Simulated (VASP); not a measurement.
Crystal: TiO3.

```
CELL_PARAMETERS angstrom
2.36106 -2.37957 0.00000
2.36106 2.37957 0.00000
-0.64021 0.00000 3.98207
ATOMIC_POSITIONS crystal
Ti 0.50000 0.50000 0.12500
O 0.88876 0.36124 0.50000
O 0.36124 0.88876 0.50000
O 0.39974 0.39974 0.70597
```

```yaml
Program: VASP 6.6.1
Task: relaxation of cell and atoms
Functional: PBE
Potentials_or_basis: VASP PAW PBE potentials, release 64 (Ti_sv, O)
Cutoff: 600 eV
k_mesh: 6 × 6 × 4
Occupations: gaussian, width 0.1 eV
Spin: collinear spin, ferromagnetic start
Starting_moments: "[1.0, 0.0, 0.0, 0.0] μB"
```

At the start: pressure 26.4 GPa; volume 11.19 Å³/atom.

Question: Where does the relaxation end?

Answer: Over 31 steps the energy falls by 1909.4 meV/atom and the volume is 14.03 Å³/atom (+25.4 %); space group C2/m (No. 12, to 0.05 Å); moment 0.00 μB per cell.

Step by step:
```csv
step,energy change (eV),largest force (eV/Å),pressure (GPa),volume (Å³)
1,0.0000,8.4104,26.36,44.74
2,-4.0433,2.7370,7.33,57.53
3,-4.0571,3.7927,8.52,59.02
4,-3.9718,3.2384,-22.33,72.43
5,-4.7153,2.2000,-11.08,65.19
6,-5.2199,1.9799,-7.68,64.02
7,-5.2881,1.9432,-9.60,64.41
8,-5.5056,3.4106,15.36,56.78
9,-5.6828,1.7236,3.82,59.62
10,-6.1066,2.5219,2.41,59.16
11,-6.9519,3.8257,3.72,57.38
12,0.1914,23.2999,82.85,52.19
13,-6.8093,4.4563,7.73,57.23
14,-7.0059,2.8419,4.10,57.71
15,-7.0710,1.4782,1.73,58.20
16,-7.1136,1.4745,0.91,58.30
17,-7.2244,1.5446,-1.34,58.57
18,-7.3579,1.5485,-4.57,59.05
19,-7.3723,1.4490,-5.48,59.26
20,-7.4632,1.1263,-2.74,57.74
21,-7.4774,0.8934,-0.71,56.90
22,-7.5284,0.7827,-0.40,56.63
23,-7.5773,0.3942,1.33,55.87
24,-7.5786,0.4616,1.01,55.98
25,-7.6050,0.2610,-0.05,56.30
26,-7.6192,0.3358,-1.43,56.81
27,-7.6314,0.2003,0.22,56.13
28,-7.6324,0.1755,0.98,55.85
29,-7.6373,0.0460,-0.07,56.16
30,-7.6373,0.0454,-0.07,56.17
31,-7.6376,0.0241,-0.03,56.12
```

Final structure:
```
CELL_PARAMETERS angstrom
2.72259 -2.72141 -0.02688
2.72259 2.72141 -0.02688
-0.74268 0.00000 3.79439
ATOMIC_POSITIONS crystal
Ti 0.41225 0.41225 0.33387
O 0.91217 0.41155 0.33172
O 0.41155 0.91217 0.33172
O 0.41377 0.41377 0.83366
```

Caveat: the k points lie up to 0.41 Å⁻¹ apart in the final cell; the volume moved by over 15 % at a fixed basis, so the end points are rough.

Time and hardware: the PBE cell relaxation behind this (4 atoms in its input) needed 43 min (wall time) on one MPI rank of Intel Xeon Platinum 8259CL (Skylake/Cascade Lake). The command was `mpirun -np 1 vasp_std > vasp.out`. The host was shared, so the time is rough.
